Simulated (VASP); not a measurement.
Here is a VASP 6.6.1 calculation.

The input INCAR:

```
SYSTEM = CrO2
  PREC = Accurate
  ENCUT = 700
  EDIFF = 1E-6
  ISMEAR = -1
  SIGMA = 0.05
  LREAL = .False.
  LASPH = .True.
  NELM = 200
  ALGO = Normal
  ISIF = 2
  LWAVE = .False.
  LCHARG = .False.
  ISPIN = 2
  MAGMOM = 1.62 1.3 0 0 0 0
  LORBIT = 11
  LMAXMIX = 4
  GGA = PS
  NBANDS = 39
  GGA_COMPAT = .False.
```

Contents of KPOINTS:

```
regular mesh
0
Gamma
  6 6 9
  0 0 0
```

The input POSCAR:

```
CrO2
1.0
    4.4210000000      0.0000000000      0.0000000000
    0.0000000000      4.4210000000      0.0000000000
    0.0000000000      0.0000000000      2.9170000000
Cr O
2 4
Direct
    0.5000000000      0.5000000000      0.5000000000
    0.0000000000      0.0000000000      0.0000000000
    0.8010000000      0.1990000000      0.5000000000
    0.6990000000      0.6990000000      0.0000000000
    0.1990000000      0.8010000000      0.5000000000
    0.3010000000      0.3010000000      0.0000000000
```

Potentials or basis: VASP PAW PBE potentials, release 64 (Cr_sv, O).

The run is started by

```console
$ cat potpaw_PBE.64/Cr_sv/POTCAR potpaw_PBE.64/O/POTCAR > POTCAR
$ mpirun -np 1 vasp_std > vasp.out
```

Q: Predict the net moment.

A: 4.00 μB per cell.

Q: Predict the band gap on the k mesh.

A: Zero (filled and empty bands overlap).

Q: Predict the largest force.

A: 0.338 eV/Å.

Q: What does it give for the pressure?

A: -7.2 GPa.

Stress tensor (GPa, compression positive):
```
-6.39  0.00  0.00
 0.00 -6.39  0.00
 0.00  0.00 -8.78
```

Caveat: the cell stands under tension; the PAW data sets were made with another functional, which shifts forces and pressure a little; semilocal functionals often make such compounds metallic where correlation or magnetic order opens a gap, which also shifts bond lengths; the run started ferromagnetic, and an antiferromagnetic order may lie lower in energy. With open d or f shells a metallic result of PBEsol can be an artefact of self-interaction; +U or a hybrid may open a gap.

Cost: the PBEsol single point behind this (6 atoms in its input) needed 6 min (wall time) on one MPI rank of Intel Xeon Platinum 8559C (Emerald Rapids). The host was shared, so the time is rough.
